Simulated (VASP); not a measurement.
Wanted: the native input for a VASP 6.6.1 run.

- Task: single point
- Functional: PBEsol
- Dispersion: D3(BJ)
- Potentials or basis: VASP PAW PBE potentials, release 64 (Zr_sv)
- Cutoff: 400 eV
- k mesh: 12 × 12 × 1
- Occupations: methfessel-paxton, width 0.1 eV
- Spin: no spin polarisation
- Dipole correction: yes
- Further INCAR settings: ALGO = Normal; EDIFF = 1e-06; NBANDS = 25; NELMDL = -8

The structure of Zr lies in POSCAR:

```
Zr
1.0
    3.1238470844      0.0000000000      0.0000000000
   -1.5619235422      2.7053309326      0.0000000000
    0.0000000000      0.0000000000     25.0698156247
Zr
3
Direct
    0.3333333333      0.6666666667      0.2792202426
    0.6666666667      0.3333333333      0.3755672119
    0.3333333333      0.6666666667      0.4778845145
```

These files were run (other wordings do the same):

INCAR

```
SYSTEM = Zr
  PREC = Accurate
  ENCUT = 400
  EDIFF = 1E-6
  ISMEAR = 1
  SIGMA = 0.1
  LREAL = .FALSE.
  LASPH = .TRUE.
  NELM = 120
  ALGO = Normal
  ISIF = 2
  LWAVE = .FALSE.
  LCHARG = .FALSE.
  LDIPOL = .TRUE.
  IDIPOL = 3
  DIPOL = 0.5 0.5 0.378
  GGA = PS
  IVDW = 12
  NBANDS = 25
  GGA_COMPAT = .FALSE.
  NELMDL = -8
```

KPOINTS

```
regular mesh
0
G
  12 12 1
  0 0 0
```

Potentials or basis: VASP PAW PBE potentials, release 64 (Zr_sv).

Run with:

```sh
$ cat potpaw_PBE.64/Zr_sv/POTCAR > POTCAR
$ mpirun -np 1 vasp_std > vasp.out
```

Results of the run:

```
Largest force              : 0.460 eV/Å
Band gap on the k mesh     : zero (bands 18 and 19 overlap by 1.04 eV)
Dispersion energy per atom : -0.389 eV
```

Caveat: the PAW data sets were made with another functional, which shifts forces and pressure a little.

Wall time 2.5 min on 1 thread of Intel(R) Xeon(R) Processor (Emerald Rapids), on a shared host, peak memory 0.27 GiB.
